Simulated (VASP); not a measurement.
# BN (Fm-3m) in VASP: further runs

The runs below take BN through single point, with PBE.

Everything below comes from runs of VASP 6.6.1. Logs are shortened: lines on timing, memory, paths and dates and some standing lists are left out, and cuts for length are marked.

## (1) The cell of the first run

It takes space group Fm-3m (No. 225, cubic). The conventional cell has a = 3.492 Å, b = 3.492 Å, c = 3.492 Å, α = 90.00°, β = 90.00°, γ = 90.00°. Within 2.3 Å of B (site symmetry m-3m) lie 6 N at 1.75 Å. Within 2.3 Å of N (site symmetry m-3m) lie 6 B at 1.75 Å.

## (2) Single point, PBE

File INCAR:

```
  PREC = Accurate
  ENCUT = 600
  EDIFF = 1E-6
  ISMEAR = 0
  SIGMA = 0.01
  LREAL = F
  LASPH = T
  NELM = 120
  ALGO = Normal
  ISIF = 2
  LWAVE = F
  LCHARG = T
  GGA = PE
  LELF = T
  LVHAR = T
  NBANDS = 11
  GGA_COMPAT = F
```

File KPOINTS:

```
Automatic mesh
0
Gamma
  10 10 10
```

File POSCAR:

```
BN
1.0
    0.0000000000      1.7458259350      1.7458259350
    1.7458259350      0.0000000000      1.7458259350
    1.7458259350      1.7458259350      0.0000000000
B N
1 1
Direct
    0.0000000000      0.0000000000      0.0000000000
    0.5000000000      0.5000000000      0.5000000000
```

Potentials or basis: VASP PAW PBE potentials, release 64 (B, N).

Command:

```console
$ cat potpaw_PBE.64/B/POTCAR potpaw_PBE.64/N/POTCAR > POTCAR
$ mpirun -np 1 vasp_std > vasp.out
```

OUTCAR:

```text
PREC = Accurate
   ENCUT = 600
   EDIFF = 1E-6
   ISMEAR = 0
   LREAL = F
   LASPH = T
   NELM = 120
   ISIF = 2
   GGA = PE

 ion  position               nearest neighbor table
   1  0.000  0.000  0.000-   2 1.75   2 1.75   2 1.75   2 1.75   2 1.75   2 1.75
   2  0.500  0.500  0.500-   1 1.75   1 1.75   1 1.75   1 1.75   1 1.75   1 1.75

  LATTYP: Found a face centered cubic cell.
 ALAT       =     3.4916518700

  Lattice vectors:

 A1 = (   0.0000000000,   1.7458259350,   1.7458259350)
 A2 = (   1.7458259350,   0.0000000000,   1.7458259350)
 A3 = (   1.7458259350,   1.7458259350,   0.0000000000)

Analysis of symmetry for initial positions (statically):
=====================================================================
 Subroutine PRICEL returns:
 Original cell was already a primitive cell.

 Routine SETGRP: Setting up the symmetry group for a
 face centered cubic supercell.

 Subroutine GETGRP returns: Found 48 space group operations
 (whereof 48 operations were pure point group operations)
 out of a pool of 48 trial point group operations.

The static configuration has the point symmetry O_h .

Analysis of symmetry for dynamics (positions and initial velocities):
=====================================================================
 Subroutine PRICEL returns:
 Original cell was already a primitive cell.

 Routine SETGRP: Setting up the symmetry group for a
 face centered cubic supercell.

 Subroutine GETGRP returns: Found 48 space group operations
 (whereof 48 operations were pure point group operations)
 out of a pool of 48 trial point group operations.

The dynamic configuration has the point symmetry O_h .

 Subroutine INISYM returns: Found 48 space group operations
 (whereof 48 operations are pure point group operations),
 and found     1 'primitive' translations

----------------------------------------------------------------------------------------

                                     Primitive cell

  volume of cell :      10.6422

  direct lattice vectors                    reciprocal lattice vectors
     0.000000000  1.745825935  1.745825935    -0.286397395  0.286397395  0.286397395
     1.745825935  0.000000000  1.745825935     0.286397395 -0.286397395  0.286397395
     1.745825935  1.745825935  0.000000000     0.286397395  0.286397395 -0.286397395

  length of vectors
     2.468970715  2.468970715  2.468970715     0.496054839  0.496054839  0.496054839

  position of ions in fractional coordinates (direct lattice)
     0.000000000  0.000000000  0.000000000
     0.500000000  0.500000000  0.500000000

  ion indices of the primitive-cell ions
   primitive index   ion index
                 1           1
                 2           2

----------------------------------------------------------------------------------------

 KPOINTS: Automatic mesh

Automatic generation of k-mesh.
 Grid dimensions read from file:
 generate k-points for:   10   10   10

 Generating k-lattice:

  Cartesian coordinates                     Fractional coordinates (reciprocal lattice)
    -0.028639740  0.028639740  0.028639740     0.100000000  0.000000000  0.000000000
     0.028639740 -0.028639740  0.028639740     0.000000000  0.100000000  0.000000000
     0.028639740  0.028639740 -0.028639740     0.000000000  0.000000000  0.100000000

  Length of vectors
     0.049605484  0.049605484  0.049605484

  Shift w.r.t. Gamma in fractional coordinates (k-lattice)
     0.000000000  0.000000000  0.000000000

 Subroutine IBZKPT returns following result:
 ===========================================

 Found     47 irreducible k-points:

 Following reciprocal coordinates:
            Coordinates               Weight
  0.000000  0.000000  0.000000      1.000000
  0.100000  0.000000  0.000000      8.000000
  0.200000  0.000000  0.000000      8.000000
  0.300000  0.000000  0.000000      8.000000
  0.400000  0.000000  0.000000      8.000000
  0.500000  0.000000  0.000000      4.000000
[... 16 lines left out ...]
  0.300000  0.300000  0.000000      6.000000
  0.400000  0.300000  0.000000     24.000000
 [... further k-points ...]
   k-points           NKPTS =     47   k-points in BZ     NKDIM =     47   number of bands    NBANDS=     11
   number of dos      NEDOS =    301   number of ions     NIONS =      2
   total plane-waves  NPLWV =   8000
   dimension x,y,z NGX =    20 NGY =   20 NGZ =   20
   dimension x,y,z NGXF=    40 NGYF=   40 NGZF=   40
   ions per type =               1   1
   NGX,Y,Z   is equivalent  to a cutoff of  13.47, 13.47, 13.47 a.u.
   NGXF,Y,Z  is equivalent  to a cutoff of  26.93, 26.93, 26.93 a.u.
 SYSTEM =  unknown system
   PREC   = accura    normal or accurate (medium, high low for compatibility)
   ISTART =      0    job   : 0-new  1-cont  2-samecut
   ICHARG =      2    charge: 1-file 2-atom 10-const
   ISPIN  =      1    spin polarized calculation?
   LNONCOLLINEAR =      F non collinear calculations
   LSORBIT =      F    spin-orbit coupling
   LASPH  =      T    aspherical Exc in radial PAW
   ENCUT  =  600.0 eV  44.10 Ry    6.64 a.u.   4.93  4.93  4.93*2*pi/ulx,y,z
   NELM   =    120;   NELMIN=  2; NELMDL= -5     # of ELM steps
   EDIFF  = 0.1E-05   stopping-criterion for ELM
   LREAL  =      F    real-space projection
   EDIFFG = 0.1E-04   stopping-criterion for IOM
   NSW    =      0    number of steps for IOM
   IBRION =     -1    ionic relax: 0-MD 1-quasi-New 2-CG
   NFREE  =      0    steps in history (QN), initial steepest desc. (CG)
   ISIF   =      2    stress and relaxation
   ISYM   =      2    0-nonsym 1-usesym 2-fastsym
   POTIM  = 0.5000    time-step for ionic-motion
   TEBEG  =    0.0;   TEEND  =   0.0 temperature during run
   PSTRESS=    0.0 pullay stress
   NELECT =       8.0000    total number of electrons
   NUPDOWN=      -1.0000    fix difference up-down
   EMIN   =  10.00;   EMAX   =-10.00  energy-range for DOS
   EFERMI =   0.00;   METHOD = LEGACY
   ISMEAR =     0;   SIGMA  =   0.01  broadening in eV -4-tet -1-fermi 0-gaus
   EFERMI_NEDOS =   21; number of points for ismear=-14 and -15
   IALGO  =     38    algorithm
   IMIX   =      4    mixing-type and parameters
     AMIX     =   0.40;   BMIX     =  1.00
     AMIX_MAG =   1.60;   BMIX_MAG =  1.00
  volume/ion in A,a.u.               =       5.32        35.91
  Fermi-wavevector in a.u.,A,eV,Ry     =   1.488540  2.812933 30.147133  2.215752
  Thomas-Fermi vector in A             =   2.601562
   LORBIT       =      0    0 simple, 1 ext, 2 COOP (PROOUT), +10 PAW based schemes
   GGA     = PE    functional components
   LHFCALC =     F    Hartree Fock is set to
   AEXX    =    0.0000 exact exchange contribution
   IVDW    =     0    specifies the selected vdW correction
   LEPSILON=     F    determine dielectric tensor
   LRPA    =     F    only Hartree local field effects (RPA)
 non-spin polarized calculation
 Gauss-broadening in eV      SIGMA  =   0.01
  energy-cutoff  :      600.00
  volume of cell :       10.64
 maximum number of plane-waves:       368
   NGX =  9   NGY =  9   NGZ =  9

 number of electron       8.0000001 magnetization

 Free energy of the ion-electron system (eV)
  ---------------------------------------------------
  ext. energy  EPLUGINS =         0.00000000
  ---------------------------------------------------
  free energy    TOTEN  =       -13.94712502 eV

  energy without entropy =      -13.94712502  energy(sigma->0) =      -13.94712502

 E-fermi :  10.4857     XC(G=0): -13.7606

 val. band max:       10.3129009317   @ k =  -0.2000   0.1000   0.0000
 cond. band min:      11.6526809640   @ k =   0.5000   0.5000   0.0000
 fundamental gap:      1.3397800323
 Fermi energy:        10.4857016954

 k-point     1 :       0.0000    0.0000    0.0000
  band No.  band energies     occupation
      1     -12.1053      2.00000
      2       9.5247      2.00000
      3       9.5247      2.00000
      4       9.5247      2.00000
      5      19.6288      0.00000
      6      22.4953      0.00000
      7      22.4953      0.00000
      8      22.4953      0.00000
      9      28.9929      0.00000
     10      28.9929      0.00000
     11      28.9929      0.00000

 k-point     2 :       0.1000    0.0000    0.0000
  band No.  band energies     occupation
      1     -11.8240      2.00000
      2       8.3418      2.00000
      3       9.5038      2.00000
      4       9.5038      2.00000
      5      19.9030      0.00000
      6      21.5648      0.00000
      7      21.5648      0.00000
      8      22.3389      0.00000
      9      28.2364      0.00000
     10      29.7009      0.00000
     11      29.7009      0.00000

 k-point     3 :       0.2000    0.0000    0.0000
  band No.  band energies     occupation
      1     -10.9911      2.00000
      2       5.5754      2.00000
      3       9.4845      2.00000
      4       9.4845      2.00000
      5      19.5411      0.00000
      6      19.5911      0.00000
      7      19.5911      0.00000
      8      22.7405      0.00000
      9      28.2344      0.00000
     10      31.6826      0.00000
     11      31.6826      0.00000

 k-point     4 :       0.3000    0.0000    0.0000
  band No.  band energies     occupation
      1      -9.6520      2.00000
      2       2.3283      2.00000
      3       9.5437      2.00000
      4       9.5437      2.00000
      5      17.6057      0.00000
      6      17.6057      0.00000
      7      18.6014      0.00000
      8      23.5170      0.00000
      9      29.5820      0.00000
     10      34.7425      0.00000
     11      34.7425      0.00000

 k-point     5 :       0.4000    0.0000    0.0000
  band No.  band energies     occupation
      1      -7.9833      2.00000
      2      -0.6508      2.00000
      3       9.6818      2.00000
      4       9.6818      2.00000
      5      16.1585      0.00000
      6      16.1585      0.00000
      7      17.9108      0.00000
      8      23.9872      0.00000
      9      31.7061      0.00000
     10      38.6601      0.00000
     11      38.6601      0.00000
[... 211 lines left out ...]
 k-point    21 :      -0.3000    0.2000    0.0000
  band No.  band energies     occupation
      1      -7.6144      2.00000
      2       1.1162      2.00000
      3       4.4067      2.00000
      4       9.2692      2.00000
      5      16.2217      0.00000
      6      16.9377      0.00000
      7      21.9048      0.00000
      8      24.1471      0.00000
      9      30.7982      0.00000
     10      35.5166      0.00000
     11      36.8702      0.00000

 k-point    22 :      -0.2000    0.2000    0.0000
  band No.  band energies     occupation
      1      -9.1887      2.00000
      2       3.6870      2.00000
      3       4.9648      2.00000
      4      10.2607      2.00000
      5      16.5547      0.00000
      6      17.4598      0.00000
      7      22.3746      0.00000
      8      22.8769      0.00000
      9      28.9451      0.00000
     10      32.9135      0.00000
     11      39.1090      0.00000

 k-point    23 :       0.3000    0.3000    0.0000
  band No.  band energies     occupation
      1      -8.7624      2.00000
      2       4.8570      2.00000
      3       6.0854      2.00000
      4       6.0854      2.00000
      5      13.1443      0.00000
      6      21.1454      0.00000
      7      23.7907      0.00000
      8      23.7907      0.00000
      9      24.0080      0.00000
     10      41.4554      0.00000
     11      41.4696      0.00000

 k-point    24 :       0.4000    0.3000    0.0000
  band No.  band energies     occupation
      1      -7.4371      2.00000
      2       2.6703      2.00000
      3       5.1145      2.00000
      4       5.7237      2.00000
      5      12.8961      0.00000
      6      21.0643      0.00000
      7      23.5075      0.00000
      8      23.9686      0.00000
      9      25.2444      0.00000
     10      42.4141      0.00000
     11      43.4944      0.00000

 [... further k-points ...]
[... 5 lines left out ...]
  --------------------------------------------------------------------------------------
  -------------------------------------------------------------------------------------
  Total        0.2414466      0.2414466      0.2414466     -0.0000000      0.0000000     -0.0000000
  in kB       36.3495352     36.3495352     36.3495352     -0.0000000      0.0000000     -0.0000000
  external PRESSURE =      36.3495352 kB  Pullay stress =       0.0000000 kB

 VOLUME and BASIS-vectors are now :
 -----------------------------------------------------------------------------
  energy-cutoff  :      600.00
  volume of cell :       10.64
      direct lattice vectors                 reciprocal lattice vectors
     0.000000000  1.745825935  1.745825935    -0.286397395  0.286397395  0.286397395
     1.745825935  0.000000000  1.745825935     0.286397395 -0.286397395  0.286397395
     1.745825935  1.745825935  0.000000000     0.286397395  0.286397395 -0.286397395

 POSITION                                       TOTAL-FORCE (eV/Angst)
 -----------------------------------------------------------------------------------
      0.00000      0.00000      0.00000        -0.000000     -0.000000      0.000000
      1.74583      1.74583      1.74583         0.000000      0.000000     -0.000000
 -----------------------------------------------------------------------------------
    total drift:                                0.000000      0.000000      0.000000

  FREE ENERGIE OF THE ION-ELECTRON SYSTEM (eV)
  ---------------------------------------------------
  free  energy   TOTEN  =       -13.9471250219 eV

  energy  without entropy=      -13.9471250219  energy(sigma->0) =      -13.94712502
```

Run time: 3.6 s. Hardware: 1 thread of Intel Xeon 6975P-C (Granite Rapids), shared host; peak memory 0.12 GiB.

What came out:

```yaml
Free_energy: -13.9471 eV
Pressure: 3.6 GPa
Band_gap_on_the_k_mesh: 1.34 eV, indirect (least direct gap 5.85 eV)
```

A k mesh can miss the band edges. Expect the measured gap to be larger: semilocal functionals such as PBE lack the derivative discontinuity.

## (3) Single point, PBE

File INCAR:

```
SYSTEM = BN
ALGO = Normal
EDIFF = 1E-6
ENCUT = 600
GGA = PE
GGA_COMPAT = .FALSE.
ISIF = 2
ISMEAR = 0
LASPH = .TRUE.
LCHARG = .FALSE.
LREAL = .FALSE.
LWAVE = .FALSE.
NBANDS = 11
NELM = 120
PREC = Accurate
SIGMA = 0.01
```

File KPOINTS:

```
k-points
0
G
  10 10 10
  0 0 0
```

POSCAR is that of step 2.

Potentials or basis: VASP PAW PBE potentials, release 64 (B, N).

Command:

```console
$ cat potpaw_PBE.64/B/POTCAR potpaw_PBE.64/N/POTCAR > POTCAR
$ mpirun -np 1 vasp_std > vasp.out
```

It took 3.4 s on 1 thread of Intel Xeon 6975P-C (Granite Rapids), shared host; peak memory 0.12 GiB.

The run converged. Its results:

```yaml
Free_energy: -13.9471 eV
Pressure: 3.6 GPa
Band_gap_on_the_k_mesh: 1.34 eV, indirect (least direct gap 5.85 eV)
```

Levels at points of the mesh, in eV from the valence-band top:
```
           k point  band 2  band 3  band 4  band 5  band 6  band 7
(0.00, 0.00, 0.00)   -0.79   -0.79   -0.79    9.32   12.18   12.18
(0.50, 0.00, 0.00)  -12.50   -0.55   -0.55    5.30    5.30    7.36
(0.50, 0.50, 0.00)  -11.81   -5.55   -5.55    1.34    8.92   14.74
```

A k mesh can miss the band edges. Expect the measured gap to be larger: semilocal functionals such as PBE lack the derivative discontinuity.

## (4) Single point, PBE

File INCAR:

```
SYSTEM = BN
PREC = Accurate
ENCUT = 600
EDIFF = 1E-6
ISMEAR = 0
SIGMA = 0.01
LREAL = .FALSE.
LASPH = .TRUE.
NELM = 120
ALGO = Normal
ISIF = 2
LWAVE = .FALSE.
LCHARG = .TRUE.
GGA = PE
LELF = .TRUE.
LVHAR = .TRUE.
NBANDS = 11
GGA_COMPAT = .FALSE.
```

File KPOINTS:

```
Automatic mesh
0
G
  12 12 12
  0 0 0
```

POSCAR is that of step 3.

Command:

```console
$ cat potpaw_PBE.64/B/POTCAR potpaw_PBE.64/N/POTCAR > POTCAR
$ mpirun -np 1 vasp_std > vasp.out
```

It took 5 s on 1 thread of Intel Xeon 6975P-C (Granite Rapids), shared host; peak memory 0.12 GiB.

It converged, with:

```
Free energy            : -13.9476 eV
Pressure               : 3.6 GPa
Band gap on the k mesh : 1.20 eV, indirect (least direct gap 5.85 eV)
```

Levels at points of the mesh, in eV from the valence-band top:
| k point | band 2 | band 3 | band 4 | band 5 | band 6 | band 7 |
| --- | --- | --- | --- | --- | --- | --- |
| (0.00, 0.00, 0.00) | -0.93 | -0.93 | -0.93 | 9.17 | 12.04 | 12.04 |
| (0.50, 0.00, 0.00) | -12.64 | -0.69 | -0.69 | 5.16 | 5.16 | 7.21 |
| (0.50, 0.50, 0.00) | -11.96 | -5.69 | -5.69 | 1.20 | 8.78 | 14.60 |

A k mesh can miss the band edges. Expect the measured gap to be larger: semilocal functionals such as PBE lack the derivative discontinuity.
